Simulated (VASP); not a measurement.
# SnSe (Fm-3m) in VASP: vibrations by perturbation theory with LDA

Aim: the vibrations by perturbation theory of SnSe with LDA.

Everything below comes from runs of VASP 6.6.1. Logs are shortened: lines on timing, memory, paths and dates and some standing lists are left out, and cuts for length are marked.

**1. The cell of the first run**

The structure is cubic, space group Fm-3m (No. 225). The conventional cell has a = 5.881 Å, b = 5.881 Å, c = 5.881 Å, α = 90.00°, β = 90.00°, γ = 90.00°. Within 3.9 Å of Sn (site symmetry m-3m) lie 6 Se at 2.94 Å. Within 3.9 Å of Se (site symmetry m-3m) lie 6 Sn at 2.94 Å.

**2. Vibrations by perturbation theory, LDA**

Input file INCAR:

```
PREC = Accurate
ENCUT = 500
EDIFF = 1E-8
ISMEAR = 0
SIGMA = 0.01
LREAL = F
LASPH = T
NELM = 120
ALGO = Normal
ISIF = 2
LWAVE = F
LCHARG = F
IBRION = 8
NSW = 1
LEPSILON = T
GGA_COMPAT = F
```

Input file KPOINTS:

```
Automatic mesh
0
Gamma
  6 6 6
```

Input file POSCAR:

```
SnSe
1.0
    0.0000000000      2.9404981059      2.9404981059
    2.9404981059      0.0000000000      2.9404981059
    2.9404981059      2.9404981059      0.0000000000
Sn Se
1 1
Direct
    0.0000000000      0.0000000000      0.0000000000
    0.5000000000      0.5000000000      0.5000000000
```

Potentials or basis: VASP PAW LDA potentials, release 64 (Sn_d, Se).

Command:

```
$ cat potpaw_LDA.64/Sn_d/POTCAR potpaw_LDA.64/Se/POTCAR > POTCAR
$ mpirun -np 1 vasp_std > vasp.out
```

OUTCAR:

```text
PREC = Accurate
   ENCUT = 500
   EDIFF = 1E-8
   ISMEAR = 0
   LREAL = F
   LASPH = T
   NELM = 120
   ISIF = 2
   IBRION = 8
   NSW = 1
   LEPSILON = T

 ion  position               nearest neighbor table
   1  0.000  0.000  0.000-   2 2.94   2 2.94   2 2.94   2 2.94   2 2.94   2 2.94
   2  0.500  0.500  0.500-   1 2.94   1 2.94   1 2.94   1 2.94   1 2.94   1 2.94

  LATTYP: Found a face centered cubic cell.
 ALAT       =     5.8809962118

  Lattice vectors:

 A1 = (   0.0000000000,   2.9404981059,   2.9404981059)
 A2 = (   2.9404981059,   0.0000000000,   2.9404981059)
 A3 = (   2.9404981059,   2.9404981059,   0.0000000000)

Analysis of symmetry for initial positions (statically):
=====================================================================
 Subroutine PRICEL returns:
 Original cell was already a primitive cell.

 Routine SETGRP: Setting up the symmetry group for a
 face centered cubic supercell.

 Subroutine GETGRP returns: Found 48 space group operations
 (whereof 48 operations were pure point group operations)
 out of a pool of 48 trial point group operations.

The static configuration has the point symmetry O_h .

Analysis of symmetry for dynamics (positions and initial velocities):
=====================================================================
 Subroutine PRICEL returns:
 Original cell was already a primitive cell.

 Routine SETGRP: Setting up the symmetry group for a
 face centered cubic supercell.

 Subroutine GETGRP returns: Found 48 space group operations
 (whereof 48 operations were pure point group operations)
 out of a pool of 48 trial point group operations.

The dynamic configuration has the point symmetry O_h .

 Subroutine INISYM returns: Found 48 space group operations
 (whereof 48 operations are pure point group operations),
 and found     1 'primitive' translations

----------------------------------------------------------------------------------------

                                     Primitive cell

  volume of cell :      50.8502

  direct lattice vectors                    reciprocal lattice vectors
     0.000000000  2.940498106  2.940498106    -0.170039219  0.170039219  0.170039219
     2.940498106  0.000000000  2.940498106     0.170039219 -0.170039219  0.170039219
     2.940498106  2.940498106  0.000000000     0.170039219  0.170039219 -0.170039219

  length of vectors
     4.158492301  4.158492301  4.158492301     0.294516566  0.294516566  0.294516566

  position of ions in fractional coordinates (direct lattice)
     0.000000000  0.000000000  0.000000000
     0.500000000  0.500000000  0.500000000

  ion indices of the primitive-cell ions
   primitive index   ion index
                 1           1
                 2           2

----------------------------------------------------------------------------------------

 KPOINTS: Automatic mesh

Automatic generation of k-mesh.
 Grid dimensions read from file:
 generate k-points for:    6    6    6

 Generating k-lattice:

  Cartesian coordinates                     Fractional coordinates (reciprocal lattice)
    -0.028339870  0.028339870  0.028339870     0.166666667  0.000000000  0.000000000
     0.028339870 -0.028339870  0.028339870     0.000000000  0.166666667  0.000000000
     0.028339870  0.028339870 -0.028339870     0.000000000  0.000000000  0.166666667

  Length of vectors
     0.049086094  0.049086094  0.049086094

  Shift w.r.t. Gamma in fractional coordinates (k-lattice)
     0.000000000  0.000000000  0.000000000

 Subroutine IBZKPT returns following result:
 ===========================================

 Found     16 irreducible k-points:

 Following reciprocal coordinates:
            Coordinates               Weight
  0.000000  0.000000  0.000000      1.000000
  0.166667  0.000000  0.000000      8.000000
  0.333333  0.000000  0.000000      8.000000
[... 363 lines left out ...]
  volume of cell :       50.85
      direct lattice vectors                 reciprocal lattice vectors
     0.000000000  2.940498106  2.940498106    -0.170039219  0.170039219  0.170039219
     2.940498106  0.000000000  2.940498106     0.170039219 -0.170039219  0.170039219
     2.940498106  2.940498106  0.000000000     0.170039219  0.170039219 -0.170039219

 POSITION                                       TOTAL-FORCE (eV/Angst)
 -----------------------------------------------------------------------------------
      0.00000      0.00000      0.00000         0.000000      0.000000      0.000000
      2.94050      2.94050      2.94050        -0.000000     -0.000000     -0.000000
 -----------------------------------------------------------------------------------
    total drift:                               -0.000000      0.000000      0.000000

  FREE ENERGIE OF THE ION-ELECTRON SYSTEM (eV)
  ---------------------------------------------------
  free  energy   TOTEN  =        -9.5354138054 eV

  energy  without entropy=       -9.5354138054  energy(sigma->0) =       -9.53541381

 HEAD OF MICROSCOPIC STATIC DIELECTRIC TENSOR (INDEPENDENT PARTICLE, excluding Hartree and local field effects)
 ------------------------------------------------------
          23.289107     0.000000     0.000000
           0.000000    23.289107     0.000000
           0.000000    -0.000000    23.289107
 ------------------------------------------------------

 Free energy of the ion-electron system (eV)
  ---------------------------------------------------
  ---------------------------------------------------
  free energy    TOTEN  =        -3.09021969 eV

  energy without entropy =       -3.09021969

------------------------ aborting loop because EDIFF is reached ----------------------------------------

--------------------------------------- Ionic step        2  -------------------------------------------

------------------------ aborting loop because EDIFF is reached ----------------------------------------

--------------------------------------- Ionic step        3  -------------------------------------------

------------------------ aborting loop because EDIFF is reached ----------------------------------------

 PIEZOELECTRIC TENSOR FIELD DIRECTION 3  (e Angst)
 -----------------------------------------------------------------------------
     0.00710  0.00000 -0.00000           (  0.00001  0.00000  0.00000)
     0.00000  0.00710  0.00000           (  0.00000  0.00001 -0.00000)
     0.00000 -0.00000 -0.01106           (  0.00000 -0.00000  0.00003)

 PIEZOELECTRIC TENSOR FIELD DIRECTION 3  (C/m^2)
 -----------------------------------------------------------------------------
     0.00224  0.00000 -0.00000
     0.00000  0.00224  0.00000
     0.00000 -0.00000 -0.00348

--------------------------------------- Ionic step        4  -------------------------------------------

------------------------ aborting loop because EDIFF is reached ----------------------------------------

[... ionic steps 5 to 6 ...]

--------------------------------------- Ionic step        7  -------------------------------------------

 Free energy of the ion-electron system (eV)
  ---------------------------------------------------
  ---------------------------------------------------
  free energy    TOTEN  =        -0.08333694 eV

  energy without entropy =       -0.08333694

------------------------ aborting loop because EDIFF is reached ----------------------------------------

 INTERNAL STRAIN TENSOR  FOR ION    2  DIRECTION 1   (eV/Angst):
 -----------------------------------------------------------------------------
    -0.00520 -0.00000  0.00000
     0.00000  0.00654  0.00000
    -0.00000  0.00000  0.00654

 MACROSCOPIC STATIC DIELECTRIC TENSOR (including local field effects in DFT)
 ------------------------------------------------------
          22.188601     0.000000    -0.000000
           0.000000    22.188601    -0.000000
           0.000000     0.000000    22.188601
 ------------------------------------------------------

 PIEZOELECTRIC TENSOR (including local field effects)  for field in x, y, z        (e  Angst)
          XX          YY          ZZ          XY          YZ          ZX
  --------------------------------------------------------------------------------
  x     0.00000     0.00000     0.00000     0.00000     0.00000     0.00000
  y     0.00000     0.00000     0.00000     0.00000     0.00000     0.00000
  z     0.00000     0.00000     0.00000     0.00000     0.00000     0.00000

 PIEZOELECTRIC TENSOR (including local field effects)  for field in x, y, z        (C/m^2)
          XX          YY          ZZ          XY          YZ          ZX
  --------------------------------------------------------------------------------
  x     0.00000     0.00000     0.00000     0.00000     0.00000     0.00000
  y     0.00000     0.00000     0.00000     0.00000     0.00000     0.00000
  z     0.00000     0.00000     0.00000     0.00000     0.00000     0.00000

 BORN EFFECTIVE CHARGES (including local field effects) (in |e|, cummulative output)
 ---------------------------------------------------------------------------------
 ion    1
    1     5.62867    -0.00000     0.00000
    2     0.00000     5.62867     0.00000
    3     0.00000     0.00000     5.62867
 ion    2
    1    -5.62867     0.00000     0.00000
    2    -0.00000    -5.62867     0.00000
    3     0.00000     0.00000    -5.62867

 INTERNAL STRAIN TENSOR FOR ION    2 for displacements in x,y,z  (eV/Angst):
          X           Y           Z          XY          YZ          ZX
  --------------------------------------------------------------------------------
  x     0.00000     0.00000     0.00000     0.00000     0.00000     0.00000
  y     0.00000     0.00000     0.00000     0.00000     0.00000     0.00000
  z     0.00000     0.00000     0.00000     0.00000     0.00000     0.00000

 SECOND DERIVATIVES (NOT SYMMETRIZED)
 ------------------------------------
               1X          1Y          1Z          2X          2Y          2Z
  1X    -0.588457    0.000000    0.000000    0.588457    0.000000    0.000000
  1Y     0.000000   -0.588457    0.000000    0.000000    0.588457    0.000000
  1Z     0.000000    0.000000   -0.588457    0.000000    0.000000    0.588457
  2X     0.558609    0.000000    0.000000   -0.558609    0.000000    0.000000
  2Y     0.000000    0.558609    0.000000    0.000000   -0.558609    0.000000
  2Z     0.000000    0.000000    0.558609    0.000000    0.000000   -0.558609

 Eigenvectors and eigenvalues of the dynamical matrix
 ----------------------------------------------------

   1 f  =    1.714942 THz    10.775297 2PiTHz   57.204300 cm-1     7.092426 meV
             X         Y         Z           dx          dy          dz
      0.000000  0.000000  0.000000     0.000000    0.641898    0.000000
      2.940498  2.940498  2.940498     0.000000   -0.766790    0.000000
[... 21 lines left out ...]
   6 f/i=    0.021968 THz     0.138027 2PiTHz    0.732764 cm-1     0.090851 meV
             X         Y         Z           dx          dy          dz
      0.000000  0.000000  0.000000     0.000000    0.000000    0.766790
      2.940498  2.940498  2.940498     0.000000    0.000000    0.641898

--------------------------------------------------------------------------------------------------------

 MACROSCOPIC STATIC DIELECTRIC TENSOR IONIC CONTRIBUTION
 ------------------------------------------------------
         196.507710     0.000000     0.000000
           0.000000   196.507710     0.000000
           0.000000     0.000000   196.507710
 ------------------------------------------------------

 ELASTIC MODULI CONTR FROM IONIC RELAXATION (kBar)
 Direction    XX          YY          ZZ          XY          YZ          ZX
 --------------------------------------------------------------------------------
 XX           0.0000      0.0000      0.0000      0.0000      0.0000      0.0000
 YY           0.0000      0.0000      0.0000      0.0000      0.0000      0.0000
 ZZ           0.0000      0.0000      0.0000      0.0000      0.0000      0.0000
 XY           0.0000      0.0000      0.0000      0.0000      0.0000      0.0000
 YZ           0.0000      0.0000      0.0000      0.0000      0.0000      0.0000
 ZX           0.0000      0.0000      0.0000      0.0000      0.0000      0.0000
 --------------------------------------------------------------------------------

 PIEZOELECTRIC TENSOR IONIC CONTR  for field in x, y, z        (C/m^2)
          XX          YY          ZZ          XY          YZ          ZX
  --------------------------------------------------------------------------------
  x     0.00000     0.00000     0.00000     0.00000     0.00000     0.00000
  y     0.00000     0.00000     0.00000     0.00000     0.00000     0.00000
  z     0.00000     0.00000     0.00000     0.00000     0.00000     0.00000
```

Wall time 2.9 min (1 thread of Intel Xeon 8259CL, shared host); peak memory 0.21 GiB.

Results:

```yaml
Electronic_dielectric_tensor_diagonal: 22.19
Born_charges_mean_of_the_diagonal: Sn +5.63; Se -5.63 e
Highest_phonon_frequency_at_Γ_LO-TO_splitting_left_out: 57 cm⁻¹
```

Phonon frequencies in cm⁻¹ (negative: imaginary):
```tsv
q point	frequencies
(0.000, 0.000, 0.000)	-1 -1 -1 57 57 57
```

Electronic dielectric tensor:
```
22.19  0.00  0.00
 0.00 22.19  0.00
 0.00  0.00 22.19
```

Born effective charge tensors (e):
atom 1, Sn
```
5.63 0.00 0.00
0.00 5.63 0.00
0.00 0.00 5.63
```
atom 2, Se
```
-5.63  0.00  0.00
 0.00 -5.63  0.00
 0.00  0.00 -5.63
```

Caveat: spin-orbit coupling is left out, which moves the levels of the heavy elements.
